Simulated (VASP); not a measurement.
# ZnO (P6_3mc) in VASP: further runs, part 2 of 2

VASP 6.6.1.

## Step 5: Single point, PBE

This run uses another cell than the first one, of 11.19 Å³/atom.

The input, INCAR:

```
PREC = Accurate ; ENCUT = 600
EDIFF = 1E-6 ; ISMEAR = 1
SIGMA = 0.02 ; LREAL = F
LASPH = T ; NELM = 120
ALGO = Normal ; ISIF = 2
LWAVE = F ; LCHARG = T
GGA = PE ; LELF = T
LVHAR = T ; NBANDS = 26
GGA_COMPAT = F
```

The input, KPOINTS:

```
regular mesh
0
Gamma
  7 7 4
```

The input, POSCAR:

```
ZnO
1.0
    3.1829769797      0.0000000000      0.0000000000
   -1.5914884899      2.7565386570      0.0000000000
    0.0000000000      0.0000000000      5.0994402224
Zn O
2 2
Direct
    0.3333333333      0.6666666667      0.5000000000
    0.6666666667      0.3333333333      0.0000000000
    0.6666666667      0.3333333333      0.3790100000
    0.3333333333      0.6666666667      0.8790100000
```

Potentials or basis: VASP PAW PBE potentials, release 64 (Zn, O).

Command:

```console
$ cat potpaw_PBE.64/Zn/POTCAR potpaw_PBE.64/O/POTCAR > POTCAR
$ mpirun -np 1 vasp_std > vasp.out
```

OUTCAR:

```text
PREC = Accurate
   ENCUT = 600
   EDIFF = 1E-6
   ISMEAR = 1
   LREAL = F
   LASPH = T
   NELM = 120
   ISIF = 2
   GGA = PE

 ion  position               nearest neighbor table
   1  0.333  0.667  0.500-   4 1.93   3 1.94   3 1.94   3 1.94
   2  0.667  0.333  0.000-   3 1.93   4 1.94   4 1.94   4 1.94
   3  0.667  0.333  0.379-   2 1.93   1 1.94   1 1.94   1 1.94
   4  0.333  0.667  0.879-   1 1.93   2 1.94   2 1.94   2 1.94

  LATTYP: Found a hexagonal cell.
 ALAT       =     3.1829769797
 C/A-ratio  =     1.6020977390

  Lattice vectors:

 A1 = (   3.1829769797,   0.0000000000,   0.0000000000)
 A2 = (  -1.5914884899,   2.7565386570,   0.0000000000)
 A3 = (   0.0000000000,   0.0000000000,   5.0994402224)

Analysis of symmetry for initial positions (statically):
=====================================================================
 Subroutine PRICEL returns:
 Original cell was already a primitive cell.

 Routine SETGRP: Setting up the symmetry group for a
 hexagonal supercell.

 Subroutine GETGRP returns: Found 12 space group operations
 (whereof  6 operations were pure point group operations)
 out of a pool of 24 trial point group operations.

The static configuration has the point symmetry C_3v.
 The point group associated with its full space group is C_6v.

Analysis of symmetry for dynamics (positions and initial velocities):
=====================================================================
 Subroutine PRICEL returns:
 Original cell was already a primitive cell.

 Routine SETGRP: Setting up the symmetry group for a
 hexagonal supercell.

 Subroutine GETGRP returns: Found 12 space group operations
 (whereof  6 operations were pure point group operations)
 out of a pool of 24 trial point group operations.

The dynamic configuration has the point symmetry C_3v.
[... 118 lines left out ...]
   ISMEAR =     1;   SIGMA  =   0.02  broadening in eV -4-tet -1-fermi 0-gaus
   EFERMI_NEDOS =   21; number of points for ismear=-14 and -15
   IALGO  =     38    algorithm
   IMIX   =      4    mixing-type and parameters
     AMIX     =   0.40;   BMIX     =  1.00
     AMIX_MAG =   1.60;   BMIX_MAG =  1.00
  volume/ion in A,a.u.               =      11.19        75.48
  Fermi-wavevector in a.u.,A,eV,Ry     =   1.522658  2.877406 31.544926  2.318487
  Thomas-Fermi vector in A             =   2.631207
   LORBIT       =      0    0 simple, 1 ext, 2 COOP (PROOUT), +10 PAW based schemes
   GGA     = PE    functional components
   LHFCALC =     F    Hartree Fock is set to
   AEXX    =    0.0000 exact exchange contribution
   IVDW    =     0    specifies the selected vdW correction
   LEPSILON=     F    determine dielectric tensor
   LRPA    =     F    only Hartree local field effects (RPA)
 non-spin polarized calculation
 Methfessel and Paxton  Order N= 1 SIGMA  =   0.02
  energy-cutoff  :      600.00
  volume of cell :       44.74
 maximum number of plane-waves:      1518
 NGX is ok and might be reduce to    28

 number of electron      35.9999987 magnetization

 Free energy of the ion-electron system (eV)
  ---------------------------------------------------
  ext. energy  EPLUGINS =         0.00000000
  ---------------------------------------------------
  free energy    TOTEN  =       -17.62439663 eV

  energy without entropy =      -17.62439663  energy(sigma->0) =      -17.62439663

 E-fermi :   1.8924     XC(G=0): -11.2457

 val. band max:        1.7866687656   @ k =   0.0000   0.0000   0.0000
 cond. band min:       2.6671266986   @ k =   0.0000   0.0000   0.0000
 fundamental gap:      0.8804579330
 Fermi energy:         1.8923878922

 k-point     1 :       0.0000    0.0000    0.0000
  band No.  band energies     occupation
      1     -16.8280      2.00000
      2     -15.9965      2.00000
      3      -4.3457      2.00000
      4      -4.2291      2.00000
      5      -4.2291      2.00000
      6      -4.1812      2.00000
[... 685 lines left out ...]
     25      17.1588      0.00000
     26      17.1588      0.00000

------------------------ aborting loop because EDIFF is reached ----------------------------------------

  FORCE on cell =-STRESS in cart. coord.  units (eV):
  Direction    XX          YY          ZZ          XY          YZ          ZX
  --------------------------------------------------------------------------------------
  -------------------------------------------------------------------------------------
  Total        4.4779071      4.4779062      5.0707071     -0.0000000      0.0000000      0.0000000
  in kB      160.3487478    160.3487168    181.5762402     -0.0000000      0.0000000      0.0000000
  external PRESSURE =     167.4245683 kB  Pullay stress =       0.0000000 kB

 VOLUME and BASIS-vectors are now :
 -----------------------------------------------------------------------------
  energy-cutoff  :      600.00
  volume of cell :       44.74
      direct lattice vectors                 reciprocal lattice vectors
     3.182976980  0.000000000  0.000000000     0.314171295  0.181386899  0.000000000
    -1.591488490  2.756538657  0.000000000     0.000000000  0.362773799  0.000000000
     0.000000000  0.000000000  5.099440222     0.000000000  0.000000000  0.196099955

 POSITION                                       TOTAL-FORCE (eV/Angst)
 -----------------------------------------------------------------------------------
     -0.00000      1.83769      2.54972        -0.000000      0.000000     -0.097966
      1.59149      0.91885      0.00000         0.000000      0.000000     -0.097966
      1.59149      0.91885      1.93274         0.000000      0.000000      0.097966
     -0.00000      1.83769      4.48246        -0.000000      0.000000      0.097966
 -----------------------------------------------------------------------------------
    total drift:                               -0.000000     -0.000000     -0.000524

  FREE ENERGIE OF THE ION-ELECTRON SYSTEM (eV)
  ---------------------------------------------------
  free  energy   TOTEN  =       -17.6243966338 eV

  energy  without entropy=      -17.6243966338  energy(sigma->0) =      -17.62439663
```

stdout:

```text
POSCAR found type information on POSCAR ZnO
 POSCAR found :  2 types and       4 ions
 scaLAPACK will be used
 LDA part: xc-table for (Slater+PW92), standard interpolation
 POSCAR, INCAR and KPOINTS ok, starting setup
 FFT: planning ... GRIDC
 FFT: planning ... GRID_SOFT
 FFT: planning ... GRID
 WAVECAR not read
 entering main loop
```

Run time: 33 s. Hardware: 1 thread of Intel Xeon 8481C, shared host; peak memory 0.19 GiB.

Results:

| Quantity | Value |
| --- | --- |
| Free energy | -17.6244 eV |
| Pressure | 16.7 GPa |
| Largest force | 0.098 eV/Å |
| Band gap on the k mesh | 0.88 eV |

Forces on the atoms (eV/Å):
```
Zn   0.000  0.000 -0.098
Zn   0.000  0.000 -0.098
O    0.000  0.000  0.098
O    0.000  0.000  0.098
```

Levels at points of the mesh, in eV from the valence-band top:
| k point | band 15 | band 16 | band 17 | band 18 | band 19 | band 20 | band 21 | band 22 |
| --- | --- | --- | --- | --- | --- | --- | --- | --- |
| (0.00, 0.00, 0.00) | -0.89 | -0.09 | 0.00 | 0.00 | 0.88 | 5.44 | 8.47 | 13.16 |
| (0.00, 0.00, 0.50) | -0.44 | -0.44 | -0.44 | -0.44 | 3.61 | 3.61 | 10.37 | 10.37 |

Caveat: the cell stands under pressure.

## Step 6: Single point, PBE

This run uses another cell than the first one, of 12.61 Å³/atom.

The input, INCAR:

```
  PREC = Accurate
  ENCUT = 600
  EDIFF = 1E-6
  ISMEAR = 1
  SIGMA = 0.02
  LREAL = F
  LASPH = T
  NELM = 120
  ALGO = Normal
  ISIF = 2
  LWAVE = F
  LCHARG = T
  GGA = PE
  LELF = T
  LVHAR = T
  NBANDS = 26
  GGA_COMPAT = F
```

The input, KPOINTS:

```
Automatic mesh
0
Gamma
  7 7 4
```

The input, POSCAR:

```
ZnO
1.0
    3.3130361008      0.0000000000      0.0000000000
   -1.6565180504      2.8691731489      0.0000000000
    0.0000000000      0.0000000000      5.3078076462
Zn O
2 2
Direct
    0.3333333333      0.6666666667      0.5000000000
    0.6666666667      0.3333333333      0.0000000000
    0.6666666667      0.3333333333      0.3790100000
    0.3333333333      0.6666666667      0.8790100000
```

Potentials or basis: VASP PAW PBE potentials, release 64 (Zn, O).

Command:

```console
$ cat potpaw_PBE.64/Zn/POTCAR potpaw_PBE.64/O/POTCAR > POTCAR
$ mpirun -np 1 vasp_std > vasp.out
```

Run time: 40 s. Hardware: 1 thread of Intel Xeon 8481C, shared host; peak memory 0.18 GiB.

The run converged. Its results:

| Item | Value |
| --- | --- |
| Free energy | -17.8590 eV |
| Pressure | -2.2 GPa |
| Largest force | 0.054 eV/Å |
| Band gap on the k mesh | 0.70 eV |

Forces on the atoms (eV/Å):
```
Zn   0.000  0.000 -0.054
Zn   0.000  0.000 -0.054
O    0.000  0.000  0.054
O    0.000  0.000  0.054
```

Stress tensor (GPa, compression positive):
```
-2.67  0.00  0.00
 0.00 -2.67  0.00
 0.00  0.00 -1.21
```

Levels at points of the mesh, in eV from the valence-band top:
```csv
k point,band 14,band 15,band 16,band 17,band 18,band 19,band 20,band 21,band 22,band 23
"(0.00, 0.00, 0.00)",-0.75,-0.75,-0.05,0.00,0.00,0.70,4.99,8.07,12.55,12.55
"(0.00, 0.00, 0.50)",-2.19,-0.37,-0.37,-0.37,-0.37,3.32,3.32,9.88,9.88,12.83
```

Caveat: semilocal functionals underestimate gaps, and a narrow one can read as zero.

## Step 7: The runs side by side

| cell | gap on the mesh (eV) | pressure (GPa) | largest force (eV/Å) |
| --- | --- | --- | --- |
| a = 3.249, b = 3.249, c = 5.206 Å, angles 90.0, 90.0, 120.0°, 4 atoms | 0.79 | 5.8 | 0.07 |
| a = 3.292, b = 3.292, c = 5.274 Å, angles 90.0, 90.0, 120.0°, 4 atoms | 0.73 | 0.2 | 0.06 |
| a = 3.205, b = 3.205, c = 5.135 Å, angles 90.0, 90.0, 120.0°, 4 atoms | 0.85 | 12.7 | 0.09 |
| a = 3.183, b = 3.183, c = 5.099 Å, angles 90.0, 90.0, 120.0°, 4 atoms | 0.88 | 16.7 | 0.10 |
| a = 3.313, b = 3.313, c = 5.308 Å, angles 90.0, 90.0, 120.0°, 4 atoms | 0.70 | -2.2 | 0.05 |

Alike in all rows: task single point; level PBE; potentials or basis VASP PAW PBE potentials, release 64 (Zn, O); no spin polarisation; k mesh 7 × 7 × 4; cutoff (eV) 600; smearing methfessel-paxton 0.02 eV.

Caveats: the cell stands under pressure (at least some runs); semilocal functionals underestimate gaps, and a narrow one can read as zero (at least some runs).

Absolute energies hang on the potentials; compare differences alone.

## Step 8: Comparison with measurements

Step 3. A measured gap of ZnO is 3.37 eV (quoted in “Electronic structure of alkaline earth and post-transition metal oxides”, 2009, arxiv:0908.1581); the calculated 0.73 eV misses it by -2.64 eV. So large a miss can be the level of theory's own, or it may mean another phase, state or a wrong row. The value is that of PBE, without temperature or zero-point motion. Semilocal functionals fall short of measured gaps as a rule.
